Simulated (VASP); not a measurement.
Pb:

```xyz
1
Lattice="-1.9650 1.9650 1.9650 1.9650 -1.9650 1.9650 1.9650 1.9650 -1.9650" Properties=species:S:1:pos:R:3 pbc="T T T"
Pb    0.0000    0.0000    0.0000
```

This isn't the form of Pb at room conditions, which is fcc.

* Program: VASP 6.6.1
* Task: relaxation of cell and atoms
* Functional: PBEsol
* Potentials or basis: VASP PAW PBE potentials, release 64 (Pb_d)
* Cutoff: 500 eV
* k mesh: 7 × 7 × 7
* Occupations: methfessel-paxton, width 0.1 eV
* Spin: no spin polarisation

At the start: pressure -1.4 GPa; volume 30.35 Å³/atom.

Problem. Where does the relaxation end?

Solution. Over 3 steps the energy falls by 3.7 meV/atom and the volume is 29.50 Å³/atom (-2.8 %); space group Im-3m (No. 229, to 0.1 Å) before and after.

Step by step:
| step | energy change (eV) | largest force (eV/Å) | pressure (GPa) | volume (Å³) |
| --- | --- | --- | --- | --- |
| 1 | 0.0000 | 0.0000 | -1.36 | 30.35 |
| 2 | -0.0033 | 0.0000 | 0.49 | 29.23 |
| 3 | -0.0037 | 0.0000 | 0.00 | 29.50 |

Final structure:
```cif
data_structure
_symmetry_space_group_name_H-M 'P 1'
_symmetry_Int_Tables_number 1
_cell_length_a 3.3715
_cell_length_b 3.3715
_cell_length_c 3.3715
_cell_angle_alpha 109.471
_cell_angle_beta 109.471
_cell_angle_gamma 109.471
_cell_volume 29.50
loop_
_atom_site_label
_atom_site_type_symbol
_atom_site_fract_x
_atom_site_fract_y
_atom_site_fract_z
_atom_site_occupancy
Pb1 Pb 0.00000 0.00000 0.00000 1
```

Caveat: the PAW data sets were made with another functional, which shifts forces and pressure a little.

Timing: the PBEsol cell relaxation behind this needed 16 s (wall time) on one MPI rank of Intel Xeon Platinum 8375C (Ice Lake). The command was `mpirun -np 1 vasp_std > vasp.out`. The host was shared with other jobs, which can slow a run.
